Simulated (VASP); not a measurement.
# Si (P1) in VASP: relaxation of cell and atoms with PBE

Aim: the relaxation of cell and atoms of Si with PBE.

Program: VASP 6.6.1. These are calculated values, not measurements. Logs are shortened: lines on timing, memory, paths and dates and some standing lists are left out, and cuts for length are marked.

## Step 1: The cell of the first run

The typed cell holds 8 atoms: a = 3.968 Å, b = 6.450 Å, c = 7.439 Å, α = 117.80°, β = 89.95°, γ = 91.13°.

## Step 2: Relaxation of cell and atoms, PBE

File INCAR:

```
PREC = Accurate
ENCUT = 600
EDIFF = 1E-7
ISMEAR = 0
SIGMA = 0.1
LREAL = F
LASPH = T
NELM = 80
ALGO = Normal
ISIF = 3
LWAVE = F
LCHARG = F
GGA = PE
IBRION = 2
NSW = 80
EDIFFG = -0.025
```

File KPOINTS:

```
Automatic mesh
0
Gamma
  4 2 2
```

File POSCAR:

```
Si
1.0
    0.0385056444      0.0171096230      3.9678040269
   -6.4489687266      0.1191499088     -0.0646645217
    3.3477552291     -6.6436671497      0.0026054140
Si
8
Direct
   -0.0086029602      0.5037829989      0.6669504788
    1.0197146589      0.5162773496      0.3586358227
    0.0121256050      0.1644789925      0.6633341784
    0.9694245694      0.8389045243      0.3539871891
    0.5137702548      0.2988972354      0.1689167445
    0.4718470781      0.7145885888      0.8202748246
    0.5056111432      0.8954235764      0.1659993127
    0.5161096507      0.0676467340      0.8019014493
```

Potentials or basis: VASP PAW PBE potentials, release 64 (Si).

On the command line:

```sh
cat potpaw_PBE.64/Si/POTCAR > POTCAR
mpirun -np 1 vasp_std > vasp.out
```

OUTCAR:

```text
PREC = Accurate
   ENCUT = 600
   EDIFF = 1E-7
   ISMEAR = 0
   LREAL = F
   LASPH = T
   NELM = 80
   ISIF = 3
   GGA = PE
   IBRION = 2
   NSW = 80
   EDIFFG = -0.025

 ion  position               nearest neighbor table
   1  0.991  0.504  0.667-   3 2.18   6 2.29   2 2.33   6 2.46
   2  0.020  0.516  0.359-   4 2.11   1 2.33   5 2.46   5 2.46
   3  0.012  0.164  0.663-   1 2.18   4 2.28   8 2.42   8 2.47
   4  0.969  0.839  0.354-   2 2.11   3 2.28   7 2.45   7 2.66
   5  0.514  0.299  0.169-   8 2.43   2 2.46   2 2.46   7 2.59
   6  0.472  0.715  0.820-   7 2.28   1 2.29   8 2.35   1 2.46
   7  0.506  0.895  0.166-   6 2.28   4 2.45   5 2.59   4 2.66
   8  0.516  0.068  0.802-   6 2.35   3 2.42   5 2.43   3 2.47

  LATTYP: Found a triclinic cell.
 ALAT       =     6.4503934638
 B/A-ratio  =     1.1533365872
 C/A-ratio  =     0.6151605746
 COS(alpha) =     0.0008663471
 COS(beta)  =     0.0196465150
 COS(gamma) =     0.4663987738

  Lattice vectors:

 A1 = (  -6.4489687266,   0.1191499088,  -0.0646645217)
 A2 = (  -3.3477552291,   6.6436671497,  -0.0026054140)
 A3 = (  -0.0385056444,  -0.0171096230,  -3.9678040269)

Analysis of symmetry for initial positions (statically):
=====================================================================
 Subroutine PRICEL returns:
 Original cell was already a primitive cell.

 Routine SETGRP: Setting up the symmetry group for a
 triclinic supercell.

 Subroutine GETGRP returns: Found  1 space group operations
 (whereof  1 operations were pure point group operations)
 out of a pool of  2 trial point group operations.

The static configuration has the point symmetry C_1 .

Analysis of symmetry for dynamics (positions and initial velocities):
=====================================================================
 Subroutine PRICEL returns:
 Original cell was already a primitive cell.

 Routine SETGRP: Setting up the symmetry group for a
 triclinic supercell.

 Subroutine GETGRP returns: Found  1 space group operations
 (whereof  1 operations were pure point group operations)
 out of a pool of  2 trial point group operations.

The dynamic configuration has the point symmetry C_1 .

 Subroutine INISYM returns: Found  1 space group operations
 (whereof  1 operations are pure point group operations),
 and found     1 'primitive' translations

----------------------------------------------------------------------------------------

                                     Primitive cell

  volume of cell :     168.3971

  direct lattice vectors                    reciprocal lattice vectors
     0.038505644  0.017109623  3.967804027    -0.002549326 -0.001185761  0.252058429
    -6.448968727  0.119149909 -0.064664522    -0.156539564 -0.078879825  0.001859281
     3.347755229 -6.643667150  0.002605414    -0.002814002 -0.151936993  0.000682478

  length of vectors
     3.968027749  6.450393464  7.439474784     0.252074110  0.175300082  0.151964583

  position of ions in fractional coordinates (direct lattice)
     0.991397040  0.503782999  0.666950479
     0.019714659  0.516277350  0.358635823
     0.012125605  0.164478993  0.663334178
     0.969424569  0.838904524  0.353987189
     0.513770255  0.298897235  0.168916745
     0.471847078  0.714588589  0.820274825
     0.505611143  0.895423576  0.165999313
     0.516109651  0.067646734  0.801901449

  ion indices of the primitive-cell ions
   primitive index   ion index
                 1           1
                 2           2
                 3           3
                 4           4
                 5           5
                 6           6
                 7           7
                 8           8

----------------------------------------------------------------------------------------

 KPOINTS: Automatic mesh

Automatic generation of k-mesh.
 Grid dimensions read from file:
 generate k-points for:    4    2    2

 Generating k-lattice:

  Cartesian coordinates                     Fractional coordinates (reciprocal lattice)
    -0.000637331 -0.000296440  0.063014607     0.250000000  0.000000000  0.000000000
    -0.078269782 -0.039439912  0.000929640    -0.000000000  0.500000000  0.000000000
    -0.001407001 -0.075968497  0.000341239     0.000000000  0.000000000  0.500000000

  Length of vectors
     0.063018528  0.087650041  0.075982291

  Shift w.r.t. Gamma in fractional coordinates (k-lattice)
     0.000000000  0.000000000  0.000000000

 Subroutine IBZKPT returns following result:
 ===========================================

 Found     12 irreducible k-points:

 Following reciprocal coordinates:
            Coordinates               Weight
  0.000000  0.000000  0.000000      1.000000
  0.250000  0.000000  0.000000      2.000000
  0.500000  0.000000  0.000000      1.000000
  0.000000  0.500000  0.000000      1.000000
  0.250000  0.500000  0.000000      2.000000
  0.500000  0.500000  0.000000      1.000000
 -0.000000  0.000000  0.500000      1.000000
  0.250000 -0.000000  0.500000      2.000000
  0.500000  0.000000  0.500000      1.000000
  0.000000  0.500000  0.500000      1.000000
  0.250000  0.500000  0.500000      2.000000
  0.500000  0.500000  0.500000      1.000000
   k-points           NKPTS =     12   k-points in BZ     NKDIM =     12   number of bands    NBANDS=     21
   number of dos      NEDOS =    301   number of ions     NIONS =      8
   total plane-waves  NPLWV = 103680
   dimension x,y,z NGX =    32 NGY =   54 NGZ =   60
   dimension x,y,z NGXF=    64 NGYF=  108 NGZF=  120
   ions per type =               8
   NGX,Y,Z   is equivalent  to a cutoff of  13.41, 13.92, 13.41 a.u.
   NGXF,Y,Z  is equivalent  to a cutoff of  26.81, 27.83, 26.82 a.u.
 SYSTEM =  unknown system
   PREC   = accura    normal or accurate (medium, high low for compatibility)
   ISTART =      0    job   : 0-new  1-cont  2-samecut
   ICHARG =      2    charge: 1-file 2-atom 10-const
   ISPIN  =      1    spin polarized calculation?
   LNONCOLLINEAR =      F non collinear calculations
   LSORBIT =      F    spin-orbit coupling
   LASPH  =      T    aspherical Exc in radial PAW
   ENCUT  =  600.0 eV  44.10 Ry    6.64 a.u.   7.93 12.88 14.86*2*pi/ulx,y,z
   NELM   =     80;   NELMIN=  2; NELMDL= -5     # of ELM steps
   EDIFF  = 0.1E-06   stopping-criterion for ELM
   LREAL  =      F    real-space projection
   EDIFFG = -.3E-01   stopping-criterion for IOM
   NSW    =     80    number of steps for IOM
   IBRION =      2    ionic relax: 0-MD 1-quasi-New 2-CG
   NFREE  =      1    steps in history (QN), initial steepest desc. (CG)
   ISIF   =      3    stress and relaxation
   ISYM   =      2    0-nonsym 1-usesym 2-fastsym
   POTIM  = 0.5000    time-step for ionic-motion
   TEBEG  =    0.0;   TEEND  =   0.0 temperature during run
   PSTRESS=    0.0 pullay stress
   NELECT =      32.0000    total number of electrons
   NUPDOWN=      -1.0000    fix difference up-down
   EMIN   =  10.00;   EMAX   =-10.00  energy-range for DOS
   EFERMI =   0.00;   METHOD = LEGACY
   ISMEAR =     0;   SIGMA  =   0.10  broadening in eV -4-tet -1-fermi 0-gaus
   EFERMI_NEDOS =   21; number of points for ismear=-14 and -15
   IALGO  =     38    algorithm
   IMIX   =      4    mixing-type and parameters
     AMIX     =   0.40;   BMIX     =  1.00
     AMIX_MAG =   1.60;   BMIX_MAG =  1.00
  volume/ion in A,a.u.               =      21.05       142.05
  Fermi-wavevector in a.u.,A,eV,Ry     =   0.941196  1.778602 12.052712  0.885849
  Thomas-Fermi vector in A             =   2.068683
   LORBIT       =      0    0 simple, 1 ext, 2 COOP (PROOUT), +10 PAW based schemes
   GGA     = PE    functional components
   LHFCALC =     F    Hartree Fock is set to
   AEXX    =    0.0000 exact exchange contribution
   IVDW    =     0    specifies the selected vdW correction
   LEPSILON=     F    determine dielectric tensor
   LRPA    =     F    only Hartree local field effects (RPA)
 conjugate gradient relaxation of ions
 non-spin polarized calculation
 Gauss-broadening in eV      SIGMA  =   0.10
  energy-cutoff  :      600.00
  volume of cell :      168.40
 maximum number of plane-waves:      5644
 NGX is ok and might be reduce to    32

--------------------------------------- Ionic step        1  -------------------------------------------

 number of electron      32.0000000 magnetization

 Free energy of the ion-electron system (eV)
  ---------------------------------------------------
  ext. energy  EPLUGINS =         0.00000000
  ---------------------------------------------------
  free energy    TOTEN  =       -41.20734440 eV

  energy without entropy =      -41.19810790  energy(sigma->0) =      -41.20272615

------------------------ aborting loop because EDIFF is reached ----------------------------------------

  FORCE on cell =-STRESS in cart. coord.  units (eV):
  Direction    XX          YY          ZZ          XY          YZ          ZX
  --------------------------------------------------------------------------------------
  -------------------------------------------------------------------------------------
  Total        8.0669272      1.8678721     -6.1509564      2.0114440     -1.6228409     -0.1682036
  in kB       76.7509970     17.7714565    -58.5219158     19.1374393    -15.4401611     -1.6003363
  external PRESSURE =      12.0001792 kB  Pullay stress =       0.0000000 kB
[... 107 lines left out ...]
  FREE ENERGIE OF THE ION-ELECTRON SYSTEM (eV)
  ---------------------------------------------------
  free  energy   TOTEN  =       -42.2650188987 eV

  energy  without entropy=      -42.2648468565  energy(sigma->0) =      -42.26493288

[... ionic steps 4 to 19 ...]

--------------------------------------- Ionic step       20  -------------------------------------------

 number of electron      31.9999999 magnetization

------------------------ aborting loop because EDIFF is reached ----------------------------------------

  FORCE on cell =-STRESS in cart. coord.  units (eV):
  Direction    XX          YY          ZZ          XY          YZ          ZX
  --------------------------------------------------------------------------------------
  -------------------------------------------------------------------------------------
  Total       -0.0471819      0.0722076      0.0163038     -0.0071445      0.0009401     -0.0223149
  in kB       -0.4505658      0.6895505      0.1556937     -0.0682266      0.0089773     -0.2130974
  external PRESSURE =       0.1315595 kB  Pullay stress =       0.0000000 kB
[... 69 lines left out ...]
  energy  without entropy=      -42.7957115480  energy(sigma->0) =      -42.79576523

--------------------------------------- Ionic step       22  -------------------------------------------

 number of electron      31.9999998 magnetization

 Free energy of the ion-electron system (eV)
  ---------------------------------------------------
  ext. energy  EPLUGINS =         0.00000000
  ---------------------------------------------------
  free energy    TOTEN  =       -42.79595097 eV

  energy without entropy =      -42.79583628  energy(sigma->0) =      -42.79589363

 E-fermi :   5.7773     XC(G=0):  -9.1788

 val. band max:        5.5743202179   @ k =  -0.0000   0.0000   0.5000
 cond. band min:       5.9802333860   @ k =   0.0000   0.0000   0.0000
 fundamental gap:      0.4059131681
 Fermi energy:         5.7772797842

 k-point     1 :       0.0000    0.0000    0.0000
  band No.  band energies     occupation
      1      -6.4147      2.00000
      2      -4.2456      2.00000
      3      -3.6217      2.00000
      4      -3.3325      2.00000
      5      -3.0771      2.00000
      6      -0.9459      2.00000
[... 312 lines left out ...]
  FREE ENERGIE OF THE ION-ELECTRON SYSTEM (eV)
  ---------------------------------------------------
  free  energy   TOTEN  =       -42.7959509743 eV

  energy  without entropy=      -42.7958362814  energy(sigma->0) =      -42.79589363

 reached required accuracy - stopping structural energy minimisation
```

It took 17 min on 1 thread of Intel Xeon 8259CL, shared host; peak memory 0.32 GiB.

What came out:

```yaml
Free_energy: -42.7960 eV
Relaxed_volume: 20.98 Å³/atom
Relaxed_cell: a = 3.881 Å, b = 6.476 Å, c = 7.423 Å, α = 115.90°, β = 90.00°, γ = 90.01°
Space_group_after_relaxing_to_0.1_Å: Cmmm (No. 65)
Energy_gained_by_relaxing: 198.6 meV/atom
Ionic_steps: 22
Pressure_after_relaxing: 0.0 GPa
Largest_force_after_relaxing: 0.020 eV/Å
Band_gap_on_the_k_mesh: 0.41 eV (least direct gap 0.88 eV)
```

Forces on the atoms (eV/Å):
```
Si  -0.006  0.002  0.011
Si   0.003 -0.008  0.000
Si   0.005  0.018 -0.005
Si   0.008 -0.007  0.005
Si  -0.001  0.005 -0.017
Si   0.007 -0.011  0.006
Si  -0.019 -0.004  0.005
Si   0.003  0.004 -0.004
```

Step by step:
```
step  energy change (eV)  largest force (eV/Å)  pressure (GPa)  volume (Å³)
   1              0.0000                4.6001            1.20       168.40
   2             -0.7922                1.7594           -0.98       171.91
   3             -1.0577                1.5331           -1.35       170.69
   4             -1.4462                0.7989            0.11       167.29
   5             -1.4476                0.8025            0.24       167.08
   6             -1.5357                0.4054            0.33       167.11
   7             -1.5368                0.4093            0.31       167.11
   8             -1.5594                0.2646           -0.16       168.00
   9             -1.5594                0.2479           -0.14       167.96
  10             -1.5686                0.1509           -0.07       167.81
  11             -1.5696                0.2024           -0.04       167.74
  12             -1.5761                0.1241            0.10       167.53
  13             -1.5772                0.1602            0.18       167.40
  14             -1.5823                0.1308           -0.01       167.79
  15             -1.5830                0.1562           -0.11       167.99
  16             -1.5871                0.0840           -0.11       168.01
  17             -1.5874                0.0913           -0.11       168.02
  18             -1.5882                0.0393            0.07       167.67
  19             -1.5882                0.0394            0.05       167.70
  20             -1.5885                0.0252            0.01       167.78
  21             -1.5885                0.0283            0.01       167.79
  22             -1.5886                0.0196           -0.02       167.85
```

Final structure:
```xyz
8
Lattice="0.0006 0.0000 3.8811 -6.4762 0.0009 -0.0001 3.2414 -6.6783 -0.0002" Properties=species:S:1:pos:R:3 pbc="T T T"
Si   -1.1923   -4.4417    3.8750
Si   -2.0426   -2.2336    0.0052
Si    1.1955   -4.4459    0.0020
Si   -4.4315   -2.2345    3.8789
Si   -1.1903   -1.1930    1.9468
Si   -2.0434   -5.4834    1.9343
Si   -5.2775   -1.1882    1.9382
Si    2.0450   -5.4891    1.9428
```

Caveat: the k points lie up to 0.54 Å⁻¹ apart in the final cell. A k mesh can miss the band edges.
